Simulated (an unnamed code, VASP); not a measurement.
# KC: VASP beside the unnamed code

```xyz
8
Lattice="2.6005 -0.0002 -4.0453 -4.4081 3.0458 0.0097 6.1664 6.0192 3.9959" Properties=species:S:1:pos:R:3 pbc="T T T"
K    -0.2520    3.0336   -3.0315
K     1.5311    6.0432    0.9892
K     2.8278    3.0219   -1.0289
K     4.6108    6.0315    2.9919
C     1.2873    0.6326   -2.0308
C     3.0706    3.6422    1.9898
C     1.2883    5.4224   -2.0295
C     3.0715    8.4322    1.9912
```

Change from the starting cell: cell x2, atoms moved at random (sigma 0.05 Å) and cell strained at random (1.5 %), then relaxed without symmetry.

Alike in both runs: functional PBE; k mesh 4 × 4 × 2; occupations gaussian, width 0.1 eV; no spin polarisation.

The unnamed code relaxed the structure, and its values are those at the end. VASP's run is a single point on that final structure, the one shown.

|  | VASP | unnamed code |
| --- | --- | --- |
| version | VASP 6.6.1 | unnamed code |
| potentials or method | VASP PAW PBE potentials, release 64 (K_sv, C) | scalar-relativistic, plane waves, PAW |
| plane-wave cutoff (eV) | 520 | 420 |
| valence electrons in the cell | 52 | 52 |

|  | VASP | unnamed code | unnamed code less VASP |
| --- | --- | --- | --- |
| gap on the k mesh at the Fermi level (eV) | 3.29 | 3.29 | +0.004 |
| least direct gap on the mesh (eV) | 3.29 | 3.30 | +0.004 |
| pressure (GPa) | 0.1 | 0.0 | -0.10 |
| rms of the force components (eV/Å) | 0.046 | 0.002 | -0.0443 |

With one functional, cell and mesh, what is left measures potentials, basis and numerics.

Cost of the runs:

- unnamed code: 39 s of wall time on 1 thread of an Intel Xeon at 2.3 GHz, started by `dft run input.yaml --threads 1 --pin off --max-ram 2560MiB --backend cpu --events-out ev --progress --plain --runs-dir out`.

Each time is that of a single run on a shared host, so it is rough. The unnamed code's time covers its whole relaxation, of 6 steps. The unnamed code was a development build. These times show the scale of the cost.
